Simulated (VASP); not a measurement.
# Pt (R-3m) in VASP: a series of runs, part 2 of 2

VASP 6.6.1. Earlier steps stand in the parts before.

## 3. Single point, PBE

This run uses another cell than the first one, of 16.97 Å³/atom.

INCAR

```
PREC = Accurate
ENCUT = 520
EDIFF = 1E-7
ISMEAR = 0
SIGMA = 0.15
LREAL = False
LASPH = True
NELM = 80
ALGO = Fast
ISIF = 2
LWAVE = False
LCHARG = False
GGA = PE
NBANDS = 11
```

KPOINTS

```
Automatic mesh
0
Gamma
  20 20 20
```

POSCAR

```
Pt
1.0
   -0.1984964712      1.9452654173      1.9452654173
    1.9452654173     -0.1984964712      1.9452654173
    1.9452654173      1.9452654173     -0.1984964712
Pt
1
Direct
    0.0000000000      0.0000000000      0.0000000000
```

Potentials or basis: VASP PAW PBE potentials, release 64 (Pt).

Launch:

```sh
$ cat potpaw_PBE.64/Pt/POTCAR > POTCAR
$ mpirun -np 1 vasp_std > vasp.out
```

OUTCAR:

```text
PREC = Accurate
   ENCUT = 520
   EDIFF = 1E-7
   ISMEAR = 0
   LREAL = False
   LASPH = True
   NELM = 80
   ISIF = 2
   GGA = PE

 ion  position               nearest neighbor table
   1  0.000  0.000  0.000-

  LATTYP: Found a trigonal (rhomboedric) cell.
 ALAT       =     2.7581725719
 COS(alpha) =     0.3958980733

  Lattice vectors:

 A1 = (  -0.1984964712,   1.9452654173,   1.9452654173)
 A2 = (   1.9452654173,  -0.1984964712,   1.9452654173)
 A3 = (   1.9452654173,   1.9452654173,  -0.1984964712)

Analysis of symmetry for initial positions (statically):
=====================================================================
 Subroutine PRICEL returns:
 Original cell was already a primitive cell.

 Routine SETGRP: Setting up the symmetry group for a
 trigonal (rhombohedral) supercell.

 Subroutine GETGRP returns: Found 12 space group operations
 (whereof 12 operations were pure point group operations)
 out of a pool of 12 trial point group operations.

The static configuration has the point symmetry D_3d.

Analysis of symmetry for dynamics (positions and initial velocities):
[... 169 lines left out ...]
      2       5.2361      2.00000
      3       5.2361      2.00000
      4       7.1007      2.00000
      5       8.0541      2.00000
      6       8.0541      2.00000
      7      23.7725      0.00000
      8      27.0053      0.00000
      9      27.0053      0.00000
     10      31.9642      0.00000
     11      33.2326      0.00000
[... 309 lines left out ...]
 k-point    24 :      -0.3500    0.0500   -0.0000
  band No.  band energies     occupation
      1       2.7195      2.00000
      2       5.2093      2.00000
      3       6.7025      2.00000
      4       7.1581      2.00000
      5       8.4688      2.00000
      6       8.8481      1.96689
      7      16.7646      0.00000
      8      24.5415      0.00000
      9      27.2840      0.00000
     10      30.9338      0.00000
     11      33.2390      0.00000

 [... further k-points ...]

------------------------ aborting loop because EDIFF is reached ----------------------------------------

  FORCE on cell =-STRESS in cart. coord.  units (eV):
  Direction    XX          YY          ZZ          XY          YZ          ZX
  --------------------------------------------------------------------------------------
  -------------------------------------------------------------------------------------
  Total       -1.2914924     -1.2914924     -1.2914924      0.4422734      0.4422734      0.4422734
  in kB     -121.9505037   -121.9505037   -121.9505037     41.7621210     41.7621210     41.7621210
  external PRESSURE =    -121.9505037 kB  Pullay stress =       0.0000000 kB

 VOLUME and BASIS-vectors are now :
 -----------------------------------------------------------------------------
  energy-cutoff  :      520.00
  volume of cell :       16.97
      direct lattice vectors                 reciprocal lattice vectors
    -0.198496471  1.945265417  1.945265417    -0.220695350  0.245774367  0.245774367
     1.945265417 -0.198496471  1.945265417     0.245774367 -0.220695350  0.245774367
     1.945265417  1.945265417 -0.198496471     0.245774367  0.245774367 -0.220695350

 POSITION                                       TOTAL-FORCE (eV/Angst)
 -----------------------------------------------------------------------------------
      0.00000      0.00000      0.00000         0.000000     -0.000000      0.000000
 -----------------------------------------------------------------------------------
    total drift:                               -0.000000      0.000000     -0.000000

  FREE ENERGIE OF THE ION-ELECTRON SYSTEM (eV)
  ---------------------------------------------------
  free  energy   TOTEN  =        -5.9713246026 eV

  energy  without entropy=       -5.9536524762  energy(sigma->0) =       -5.96248854
```

OSZICAR:

```text
N       E                     dE             d eps       ncg     rms          rms(c)
DAV:   1     0.392116890090E+02    0.39212E+02   -0.52584E+03 17534   0.833E+02
DAV:   2    -0.573976073592E+01   -0.44951E+02   -0.43079E+02 19485   0.172E+02
DAV:   3    -0.634665688681E+01   -0.60690E+00   -0.60283E+00 20189   0.191E+01
DAV:   4    -0.634919939723E+01   -0.25425E-02   -0.25423E-02 19828   0.145E+00
DAV:   5    -0.634922268116E+01   -0.23284E-04   -0.23285E-04 20353   0.132E-01    0.930E+00
RMM:   6    -0.599828865154E+01    0.35093E+00   -0.40259E-01 17260   0.532E+00    0.495E+00
RMM:   7    -0.597367289247E+01    0.24616E-01   -0.51568E-02 18111   0.209E+00    0.231E+00
RMM:   8    -0.597160579884E+01    0.20671E-02   -0.62435E-03 18373   0.674E-01    0.518E-01
RMM:   9    -0.597131033078E+01    0.29547E-03   -0.90894E-04 19312   0.258E-01    0.770E-02
RMM:  10    -0.597132245626E+01   -0.12125E-04   -0.11720E-04 20096   0.838E-02    0.296E-02
RMM:  11    -0.597132479829E+01   -0.23420E-05   -0.20276E-05 20076   0.301E-02    0.894E-03
RMM:  12    -0.597132452888E+01    0.26941E-06   -0.33841E-06 19714   0.116E-02    0.464E-03
RMM:  13    -0.597132460255E+01   -0.73671E-07   -0.96768E-07 17965   0.630E-03
   1 F= -.59713246E+01 E0= -.59624885E+01  d E =-.176721E-01
```

It took 1.9 min on 1 thread of Intel Xeon Platinum 8259CL at 2.50GHz (Skylake/Cascade Lake), shared host; peak memory 0.26 GiB.

What came out:

| Quantity | Value |
| --- | --- |
| Free energy | -5.9713 eV |
| Pressure | -12.2 GPa |
| Band gap on the k mesh | zero (bands 5 and 6 overlap by 2.53 eV) |

Caveat: the cell stands under tension; spin-orbit coupling is left out, which moves the levels of the heavy elements.

## 4. Single point, PBE

This run uses another cell than the first one, of 16.98 Å³/atom.

INCAR

```
SYSTEM = Pt
  ALGO = Fast
  EDIFF = 1E-6
  ENCUT = 520
  GGA = PE
  ISIF = 2
  ISMEAR = 0
  LASPH = .TRUE.
  LCHARG = .TRUE.
  LELF = .TRUE.
  LREAL = .FALSE.
  LVHAR = .TRUE.
  LWAVE = .FALSE.
  NBANDS = 11
  NELM = 100
  PREC = Accurate
  SIGMA = 0.15
```

KPOINTS

```
k-points
0
G
  20 20 20
  0 0 0
```

POSCAR

```
Pt
1.0
    0.1984964712      2.1437618884      2.1437618884
    2.1437618884      0.1984964712      2.1437618884
    2.1437618884      2.1437618884      0.1984964712
Pt
1
Direct
    0.0000000000      0.0000000000      0.0000000000
```

Launch:

```sh
$ cat potpaw_PBE.64/Pt/POTCAR > POTCAR
$ mpirun -np 1 vasp_std > vasp.out
```

It took 1.9 min on 1 thread of Intel Xeon Platinum 8259CL at 2.50GHz (Skylake/Cascade Lake), shared host; peak memory 0.27 GiB.

Results (log left out):

| Item | Value |
| --- | --- |
| Free energy | -5.9758 eV |
| Pressure | -12.0 GPa |
| Band gap on the k mesh | zero (bands 5 and 6 overlap by 2.03 eV) |

Stress tensor (GPa, compression positive):
```
-11.96  -4.37  -4.37
 -4.37 -11.96  -4.37
 -4.37  -4.37 -11.96
```

Levels at points of the mesh, in eV from the Fermi level:
```tsv
k point	band 1	band 2	band 3	band 4	band 5	band 6	band 7	band 8	band 9	band 10
(0.00, 0.00, 0.00)	-8.93	-3.94	-2.96	-2.96	-0.98	-0.98	13.97	17.29	20.96	20.96
(0.50, 0.00, 0.00)	-6.13	-3.90	-2.27	-0.49	0.48	0.62	5.90	13.84	17.02	18.67
(0.50, 0.50, 0.00)	-6.04	-5.36	-0.19	0.32	0.72	2.17	7.99	9.62	12.85	18.38
(0.50, 0.50, 0.50)	-6.72	-3.13	-3.13	-0.82	-0.04	-0.04	3.33	15.47	20.48	20.48
```

Caveat: the cell stands under tension; spin-orbit coupling is left out, which moves the levels of the heavy elements.

## 5. Overview

| cell | further INCAR settings | gap on the mesh (eV) | pressure (GPa) |
| --- | --- | --- | --- |
| a = 3.116 Å, angles 51.0°, 1 atom | ALGO = Fast; EDIFF = 1e-06; NBANDS = 11 | none | -4.2 |
| a = 2.758 Å, angles 66.7°, 1 atom | ALGO = Fast; EDIFF = 1e-07; NBANDS = 11 | none | -12.2 |
| a = 3.038 Å, angles 53.8°, 1 atom | ALGO = Fast; EDIFF = 1e-06; NBANDS = 11 | none | -12.0 |

Alike in all rows: task single point; level PBE; potentials or basis VASP PAW PBE potentials, release 64 (Pt); no spin polarisation; k mesh 20 × 20 × 20; cutoff (eV) 520; smearing gaussian 0.15 eV.

Caveats: the cell stands under tension; spin-orbit coupling is left out, which moves the levels of the heavy elements.

Total energies depend on the potentials used, so only differences within one code and one set of settings carry meaning.
